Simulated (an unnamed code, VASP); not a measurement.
## Two plane-wave programs on BaF2

```
CELL_PARAMETERS angstrom
4.20349 0.00000 0.00000
-2.10174 3.64033 0.00000
0.00000 0.00000 5.45358
ATOMIC_POSITIONS crystal
Ba 0.00000 0.00000 0.00000
F 0.33333 0.66667 0.17990
F 0.66667 0.33333 0.82010
```

Alike in both runs: task single point; functional PBE; k mesh 10 × 10 × 6; occupations gaussian, width 0.05 eV; non-collinear spin, spin-orbit coupling.

|  | VASP | unnamed code |
| --- | --- | --- |
| version | VASP 6.6.1 | unnamed code |
| potentials or method | VASP PAW PBE potentials, release 64 (Ba_sv, F) | scalar-relativistic, plane waves, PAW |
| plane-wave cutoff (eV) | 600 | 450 |
| valence electrons in the cell | 24 | 24 |

```tsv
	VASP	unnamed code	unnamed code less VASP
pressure (GPa)	0.8	0.0	-0.78
traceless stress, the component that is largest in VASP (GPa)	-0.54	0.02	+0.566
rms of the force components (eV/Å)	0.050	0.002	-0.0476
```

Atom by atom the forces differ by 0.052 eV/Å (rms over components). The unnamed code's warnings: look outside group.

Cost of the runs:

|  | VASP | unnamed code |
| --- | --- | --- |
| wall time | not given | 59 s |
| run on | 1 core | 2 threads |
| processor | Intel Xeon 8259CL | AMD EPYC 9R45 (Zen 5) |
| launch command | `mpirun -np 1 vasp_ncl > vasp.out` | `dft run input.yaml --threads 2 --pin off --max-ram 2662MiB --backend cpu --events-out ev --progress --plain --runs-dir out` |

Each run was timed once on a shared host, so it is rough. A run may also have computed things that aren't shown. The unnamed code was a development build.
